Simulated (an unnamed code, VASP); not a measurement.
One calculation of Mg2SO, two programs

The input POSCAR:

```
Mg2SO
1.0
    3.6271708449      0.0000000000      0.0000000000
   -1.8135854225      3.1412220956      0.0000000000
    0.0000000000      0.0000000000      5.9229709337
O S Mg
1 1 2
Direct
    0.6666666667      0.3333333333     -0.0001401527
    0.3333333333      0.6666666667      0.4966184832
    0.6666666667      0.3333333333      0.6701691248
    0.3333333333      0.6666666667      0.0833525446
```

File INCAR.step1:

```
  PREC = Accurate
  ENCUT = 520
  EDIFF = 1E-5
  ISMEAR = 0
  SIGMA = 0.01
  LREAL = F
  LASPH = T
  NELM = 120
  ALGO = Normal
  ISIF = 2
  LWAVE = T
  LCHARG = F
  NBANDS = 16
  GGA = PE
  GGA_COMPAT = F
```

Contents of INCAR.step2:

```
  PREC = Accurate
  ENCUT = 520
  EDIFF = 1E-6
  ISMEAR = 0
  SIGMA = 0.01
  LREAL = F
  LASPH = T
  NELM = 120
  ALGO = Normal
  ISIF = 2
  LWAVE = F
  LCHARG = F
  GGA = PE
  LHFCALC = T
  HFSCREEN = 0.2079
  PRECFOCK = Normal
  NBANDS = 16
  ISTART = 1
  GGA_COMPAT = F
```

KPOINTS

```
Automatic mesh
0
Gamma
  6 6 2
```

Input for the unnamed code:

```yaml
crystal:
  lattice:
    - [3.6271708449, 0.0, 0.0]
    - [-1.8135854225, 3.1412220956, 0.0]
    - [0.0, 0.0, 5.9229709337]
  atoms:
    - { symbol: O, position: [0.6666666667, 0.3333333333, -0.0001401527] }
    - { symbol: S, position: [0.3333333333, 0.6666666667, 0.4966184832] }
    - { symbol: Mg, position: [0.6666666667, 0.3333333333, 0.6701691248] }
    - { symbol: Mg, position: [0.3333333333, 0.6666666667, 0.0833525446] }
kpoints:
  mp_grid: { grid: [6, 6, 2] }
  band_path:
    path:
      - [0.0, 0.0, 0.0]
      - [0.5, 0.0, 0.0]
      - [0.3333333333, 0.3333333333, 0.0]
      - [0.0, 0.0, 0.5]
      - [0.5, 0.0, 0.5]
      - [0.3333333333, 0.3333333333, 0.5]
    npoints: 1
hamiltonian:
  xc: hse06
scf:
  occupations: { method: fixed }
  n_extra_bands: 5
output:
  forces: true
  stress: true
  eigenvalues: true
  write_density: true
  write_potential: true
  elf: true
  volumetric_format: npy
```

Alike in both runs: task single point; functional HSE06; k mesh 6 × 6 × 2; no spin polarisation.

```csv
,VASP,unnamed code
version,VASP 6.6.1,unnamed code
potentials or method,"VASP PAW PBE potentials, release 64 (O, S, Mg)","plane waves, PAW"
plane-wave cutoff (eV),520,420
occupations,"gaussian, width 0.01 eV",fixed
valence electrons in the cell,16,32
```

VASP gave:

```
gap on the k mesh at the Fermi level (eV)                     : 2.64
pressure (GPa)                                                : -0.3
traceless stress, the component that is largest in VASP (GPa) : 0.12
rms of the force components (eV/Å)                            : 0.008
```

Estimate the unnamed code's values.

gap on the k mesh at the Fermi level (eV): 2.66; pressure (GPa): -0.1; traceless stress, the component that is largest in VASP (GPa): 0.06; rms of the force components (eV/Å): 0.015.

Atom by atom the forces differ by 0.008 eV/Å (rms over components). VASP's potentials hold 16 valence electrons a cell and the unnamed code's 32, so a difference there can come from the potentials and not from the codes. The unnamed code's warnings: stress exchange threshold loose, stress scf threshold loose.

The k mesh is coarse, so the values compare programs but aren't converged.

Run times:

|  | unnamed code | VASP |
| --- | --- | --- |
| wall time | 21 s | not given |
| run on | 4 threads | 1 core |
| processor | Arm Neoverse V1 | Intel Xeon 8259CL |
| launch command | `dft run input.yaml --threads 4 --pin off --max-ram 3686MiB --backend cpu --events-out ev --progress --plain --runs-dir out` | `mpirun -np 1 vasp_std > vasp.out` |

Each time is that of a single run on a host shared with other jobs, which can slow it. A run may also have computed things that aren't shown. The unnamed code was a development build. These times show the scale of the cost.
